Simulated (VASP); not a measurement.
# Os (Fm-3m) in VASP: elastic constants with PBEsol

Aim: the elastic constants of Os with PBEsol.

Program: VASP 6.6.1. These are calculated values, not measurements. Logs are shortened: lines on timing, memory, paths and dates and some standing lists are left out, and cuts for length are marked.

## Step 1: The cell of the first run

It takes space group Fm-3m (No. 225, cubic). The conventional cell has a = 3.890 Å, b = 3.890 Å, c = 3.890 Å, α = 90.00°, β = 90.00°, γ = 90.00°. Os (site symmetry m-3m) has 12 Os at 2.75 Å within 3.6 Å.

This isn't the form of Os at room conditions, which is hcp.

## Step 2: Elastic constants, PBEsol

The input, INCAR:

```
SYSTEM = Os
PREC = Accurate
ENCUT = 600
EDIFF = 1E-8
ISMEAR = 1
SIGMA = 0.05
LREAL = .FALSE.
LASPH = .TRUE.
NELM = 120
ALGO = Normal
ISIF = 3
LWAVE = .FALSE.
LCHARG = .FALSE.
GGA = PS
IBRION = 6
NFREE = 2
POTIM = 0.015
NSW = 1
GGA_COMPAT = .FALSE.
```

The input, KPOINTS:

```
regular mesh
0
G
  8 8 8
  0 0 0
```

The input, POSCAR:

```
Os
1.0
    0.0000000000      1.9450000000      1.9450000000
    1.9450000000      0.0000000000      1.9450000000
    1.9450000000      1.9450000000      0.0000000000
Os
1
Direct
    0.0000000000      0.0000000000      0.0000000000
```

Potentials or basis: VASP PAW PBE potentials, release 64 (Os).

Started as:

```sh
cat potpaw_PBE.64/Os/POTCAR > POTCAR
mpirun -np 1 vasp_std > vasp.out
```

OUTCAR:

```text
SYSTEM = Os
   PREC = Accurate
   ENCUT = 600
   EDIFF = 1E-8
   ISMEAR = 1
   LREAL = .FALSE.
   LASPH = .TRUE.
   NELM = 120
   ISIF = 3
   GGA = PS
   IBRION = 6
   NFREE = 2
   POTIM = 0.015
   NSW = 1

 ion  position               nearest neighbor table
   1  0.000  0.000  0.000-

  LATTYP: Found a face centered cubic cell.
 ALAT       =     3.8900000000

  Lattice vectors:

 A1 = (   0.0000000000,   1.9450000000,   1.9450000000)
 A2 = (   1.9450000000,   0.0000000000,   1.9450000000)
 A3 = (   1.9450000000,   1.9450000000,   0.0000000000)

Analysis of symmetry for initial positions (statically):
=====================================================================
 Subroutine PRICEL returns:
 Original cell was already a primitive cell.

 Routine SETGRP: Setting up the symmetry group for a
 face centered cubic supercell.

 Subroutine GETGRP returns: Found 48 space group operations
 (whereof 48 operations were pure point group operations)
 out of a pool of 48 trial point group operations.

The static configuration has the point symmetry O_h .

Analysis of symmetry for dynamics (positions and initial velocities):
=====================================================================
 Subroutine PRICEL returns:
 Original cell was already a primitive cell.

 Routine SETGRP: Setting up the symmetry group for a
 face centered cubic supercell.

 Subroutine GETGRP returns: Found 48 space group operations
 (whereof 48 operations were pure point group operations)
 out of a pool of 48 trial point group operations.

The dynamic configuration has the point symmetry O_h .

 Subroutine INISYM returns: Found 48 space group operations
 (whereof 48 operations are pure point group operations),
 and found     1 'primitive' translations

----------------------------------------------------------------------------------------

                                     Primitive cell

  volume of cell :      14.7160

  direct lattice vectors                    reciprocal lattice vectors
     0.000000000  1.945000000  1.945000000    -0.257069409  0.257069409  0.257069409
     1.945000000  0.000000000  1.945000000     0.257069409 -0.257069409  0.257069409
     1.945000000  1.945000000  0.000000000     0.257069409  0.257069409 -0.257069409

  length of vectors
     2.750645379  2.750645379  2.750645379     0.445257277  0.445257277  0.445257277

  position of ions in fractional coordinates (direct lattice)
     0.000000000  0.000000000  0.000000000

  ion indices of the primitive-cell ions
   primitive index   ion index
                 1           1

----------------------------------------------------------------------------------------

 KPOINTS: regular mesh

Automatic generation of k-mesh.
 Grid dimensions read from file:
 generate k-points for:    8    8    8

 Generating k-lattice:

  Cartesian coordinates                     Fractional coordinates (reciprocal lattice)
    -0.032133676  0.032133676  0.032133676     0.125000000  0.000000000  0.000000000
     0.032133676 -0.032133676  0.032133676     0.000000000  0.125000000  0.000000000
     0.032133676  0.032133676 -0.032133676     0.000000000  0.000000000  0.125000000

  Length of vectors
     0.055657160  0.055657160  0.055657160

  Shift w.r.t. Gamma in fractional coordinates (k-lattice)
     0.000000000  0.000000000  0.000000000

 Subroutine IBZKPT returns following result:
 ===========================================

 Found     29 irreducible k-points:

 Following reciprocal coordinates:
            Coordinates               Weight
  0.000000  0.000000  0.000000      1.000000
  0.125000  0.000000  0.000000      8.000000
  0.250000  0.000000  0.000000      8.000000
  0.375000  0.000000  0.000000      8.000000
  0.500000  0.000000  0.000000      4.000000
  0.125000  0.125000  0.000000      6.000000
[... 16 lines left out ...]
  0.500000  0.250000  0.125000     48.000000
 -0.375000  0.250000  0.125000     24.000000
 [... further k-points ...]
   k-points           NKPTS =     29   k-points in BZ     NKDIM =     29   number of bands    NBANDS=      8
   number of dos      NEDOS =    301   number of ions     NIONS =      1
[... 19 lines left out ...]
   NSW    =     49    number of steps for IOM
   IBRION =      6    ionic relax: 0-MD 1-quasi-New 2-CG
   NFREE  =      2    steps in history (QN), initial steepest desc. (CG)
   ISIF   =      3    stress and relaxation
   ISYM   =      2    0-nonsym 1-usesym 2-fastsym
   POTIM  = 0.0150    time-step for ionic-motion
   TEBEG  =    0.0;   TEEND  =   0.0 temperature during run
   PSTRESS=    0.0 pullay stress
   NELECT =       8.0000    total number of electrons
   NUPDOWN=      -1.0000    fix difference up-down
   EMIN   =  10.00;   EMAX   =-10.00  energy-range for DOS
   EFERMI =   0.00;   METHOD = LEGACY
   ISMEAR =     1;   SIGMA  =   0.05  broadening in eV -4-tet -1-fermi 0-gaus
   EFERMI_NEDOS =   21; number of points for ismear=-14 and -15
   IALGO  =     38    algorithm
   IMIX   =      4    mixing-type and parameters
     AMIX     =   0.40;   BMIX     =  1.00
     AMIX_MAG =   1.60;   BMIX_MAG =  1.00
  volume/ion in A,a.u.               =      14.72        99.31
  Fermi-wavevector in a.u.,A,eV,Ry     =   1.336109  2.524880 24.288947  1.785187
  Thomas-Fermi vector in A             =   2.464761
   LORBIT       =      0    0 simple, 1 ext, 2 COOP (PROOUT), +10 PAW based schemes
   GGA     = PS    functional components
   LHFCALC =     F    Hartree Fock is set to
   AEXX    =    0.0000 exact exchange contribution
   IVDW    =     0    specifies the selected vdW correction
   LEPSILON=     F    determine dielectric tensor
   LRPA    =     F    only Hartree local field effects (RPA)
 finite differences with symmetry
 non-spin polarized calculation
 Methfessel and Paxton  Order N= 1 SIGMA  =   0.05
  energy-cutoff  :      600.00
  volume of cell :       14.72
 maximum number of plane-waves:       531
 NGX is ok and might be reduce to    24
   NGX = 11   NGY = 11   NGZ = 11

--------------------------------------- Ionic step        1  -------------------------------------------

 number of electron       8.0000000 magnetization

 Free energy of the ion-electron system (eV)
  ---------------------------------------------------
  ext. energy  EPLUGINS =         0.00000000
  ---------------------------------------------------
  free energy    TOTEN  =       -12.06130502 eV

  energy without entropy =      -12.06061267  energy(sigma->0) =      -12.06107424

------------------------ aborting loop because EDIFF is reached ----------------------------------------

  FORCE on cell =-STRESS in cart. coord.  units (eV):
  Direction    XX          YY          ZZ          XY          YZ          ZX
  --------------------------------------------------------------------------------------
  -------------------------------------------------------------------------------------
  Total       -1.8623793     -1.8623793     -1.8623793     -0.0000000     -0.0000000      0.0000000
  in kB     -202.7635590   -202.7635590   -202.7635590     -0.0000000     -0.0000000      0.0000000
  external PRESSURE =    -202.7635590 kB  Pullay stress =       0.0000000 kB
[... 86 lines left out ...]
  FREE ENERGIE OF THE ION-ELECTRON SYSTEM (eV)
  ---------------------------------------------------
  free  energy   TOTEN  =       -12.0843756690 eV

  energy  without entropy=      -12.0832865618  energy(sigma->0) =      -12.08401263

[... ionic steps 4 to 12 ...]

--------------------------------------- Ionic step       13  -------------------------------------------

 number of electron       8.0000000 magnetization

------------------------ aborting loop because EDIFF is reached ----------------------------------------
[... 65 lines left out ...]
--------------------------------------- Ionic step       15  -------------------------------------------

 number of electron       8.0000000 magnetization

 Free energy of the ion-electron system (eV)
  ---------------------------------------------------
  ext. energy  EPLUGINS =         0.00000000
  ---------------------------------------------------
  free energy    TOTEN  =       -12.06130511 eV

  energy without entropy =      -12.06061279  energy(sigma->0) =      -12.06107434

 E-fermi :   8.2331     XC(G=0): -13.8677

 val. band max:        8.2160582427   @ k =  -0.3750   0.3750   0.1250
 cond. band min:       8.2737177870   @ k =  -0.2500   0.2500   0.0000
 fundamental gap:      0.0576595443
 Fermi energy:         8.2330970685

 k-point     1 :       0.0000    0.0000    0.0000
  band No.  band energies     occupation
      1      -1.9805      2.00000
      2       5.6329      2.00000
      3       5.6329      2.00000
      4       5.6329      2.00000
      5       8.4566     -0.00000
      6       8.4566     -0.00000
      7      22.7506      0.00000
      8      28.2318      0.00000
[... 243 lines left out ...]
 k-point    24 :      -0.3750    0.2500    0.1250
  band No.  band energies     occupation
      1       2.6809      2.00000
      2       4.1007      2.00000
      3       5.7542      2.00000
      4       6.9396      2.00000
      5      10.3332      0.00000
      6      14.5323      0.00000
      7      16.0395      0.00000
      8      24.5770      0.00000

 [... further k-points ...]
[... 5 lines left out ...]
  --------------------------------------------------------------------------------------
  -------------------------------------------------------------------------------------
  Total       -1.8624440     -1.8624440     -1.8624440      0.0000000      0.0000000      0.0000000
  in kB     -202.7705991   -202.7705991   -202.7705991      0.0000000      0.0000000      0.0000000
  external PRESSURE =    -202.7705991 kB  Pullay stress =       0.0000000 kB
[... 16 lines left out ...]
  FREE ENERGIE OF THE ION-ELECTRON SYSTEM (eV)
  ---------------------------------------------------
  free  energy   TOTEN  =       -12.0613051108 eV

  energy  without entropy=      -12.0606127898  energy(sigma->0) =      -12.06107434

 INTERNAL STRAIN TENSORS FROM STRAINED CELLS
 ============================================

 INTERNAL STRAIN TENSOR FOR ION    1 for displacements in x,y,z  (eV/Angst):
          X           Y           Z          XY          YZ          ZX
  --------------------------------------------------------------------------------
  x     0.00000     0.00000    -0.00000     0.00000     0.00000     0.00000
  y     0.00000     0.00000     0.00000     0.00000     0.00000     0.00000
  z    -0.00000    -0.00000     0.00000     0.00000    -0.00000     0.00000

 INTERNAL STRAIN TENSORS FROM DISPLACED ATOMS
 ============================================

 INTERNAL STRAIN TENSOR FOR ION    1 for displacements in x,y,z  (eV/Angst):
          X           Y           Z          XY          YZ          ZX
  --------------------------------------------------------------------------------
  x     0.00000     0.00000     0.00000     0.00000     0.00000     0.00000
  y     0.00000     0.00000     0.00000     0.00000     0.00000     0.00000
  z     0.00000     0.00000     0.00000     0.00000     0.00000     0.00000

 Eigenvectors and eigenvalues of the dynamical matrix
 ----------------------------------------------------

   1 f/i=    0.000000 THz     0.000000 2PiTHz    0.000000 cm-1     0.000000 meV
             X         Y         Z           dx          dy          dz
      0.000000  0.000000  0.000000     0.964764   -0.263117    0.000000

   2 f/i=    0.000000 THz     0.000000 2PiTHz    0.000000 cm-1     0.000000 meV
             X         Y         Z           dx          dy          dz
      0.000000  0.000000  0.000000     0.000000    0.000000    1.000000

   3 f/i=    0.000000 THz     0.000000 2PiTHz    0.000000 cm-1     0.000000 meV
             X         Y         Z           dx          dy          dz
      0.000000  0.000000  0.000000    -0.263117   -0.964764    0.000000

--------------------------------------------------------------------------------------------------------

 ELASTIC MODULI CONTR FROM IONIC RELAXATION (kBar)
 Direction    XX          YY          ZZ          XY          YZ          ZX
 --------------------------------------------------------------------------------
 XX           0.0000      0.0000      0.0000      0.0000      0.0000      0.0000
 YY           0.0000      0.0000      0.0000      0.0000      0.0000      0.0000
 ZZ           0.0000      0.0000      0.0000      0.0000      0.0000      0.0000
 XY           0.0000      0.0000      0.0000      0.0000      0.0000      0.0000
 YZ           0.0000      0.0000      0.0000      0.0000      0.0000      0.0000
 ZX           0.0000      0.0000      0.0000      0.0000      0.0000      0.0000
 --------------------------------------------------------------------------------

 TOTAL ELASTIC MODULI (kBar)
 Direction    XX          YY          ZZ          XY          YZ          ZX
 --------------------------------------------------------------------------------
 XX        4266.4912   3142.0285   3142.0285     -0.0000     -0.0000     -0.0000
 YY        3142.0285   4266.4912   3142.0285      0.0000     -0.0000      0.0000
 ZZ        3142.0285   3142.0285   4266.4912      0.0000     -0.0000      0.0000
 XY          -0.0000      0.0000      0.0000   1861.6404      0.0000      0.0000
 YZ          -0.0000     -0.0000     -0.0000      0.0000   1861.6404      0.0000
 ZX          -0.0000      0.0000      0.0000      0.0000      0.0000   1861.6404
 --------------------------------------------------------------------------------
```

Wall time 60 s (1 thread of Intel Xeon 6975P-C (Granite Rapids), shared host); peak memory 0.17 GiB.

What came out:

| Property | Result |
| --- | --- |
| Elastic constants C11, C12, C44 | 406, 294, 186 GPa |
| Voigt bulk modulus | 331 GPa |

Elastic tensor in Voigt notation (GPa, in the Cartesian axes of the cell as first typed):
```
406 294 294   0   0   0
294 406 294   0   0   0
294 294 406   0   0   0
  0   0   0 186   0   0
  0   0   0   0 186   0
  0   0   0   0   0 186
```

Clamped-ion elastic tensor (GPa):
```
406 294 294   0   0   0
294 406 294   0   0   0
294 294 406   0   0   0
  0   0   0 186   0   0
  0   0   0   0 186   0
  0   0   0   0   0 186
```

Note on the elastic constants: the cell is under a tension of 20.3 GPa (a pressure of −20.3 GPa), the mean of the first three numbers on OUTCAR's first "in kB" line. VASP's IBRION = 6 tables leave the pressure out of the nine constants of the upper-left block (C11, C12, …, C33). This is a convention, and it matters only for a stressed cell: the moduli and the test of stability need the slopes of stress against strain, which include it. So 20.3 GPa was taken from those nine, and the others, such as C44, are unchanged. That makes C11 406 GPa in place of 427, and the Voigt bulk modulus 331 GPa in place of 352. The table in the OUTCAR excerpt is as VASP printed it.

Caveat: the cell is under stress, which shifts elastic constants; the PAW data sets were made with another functional, which shifts forces and pressure a little; spin-orbit coupling is left out, which moves the levels of the heavy elements.
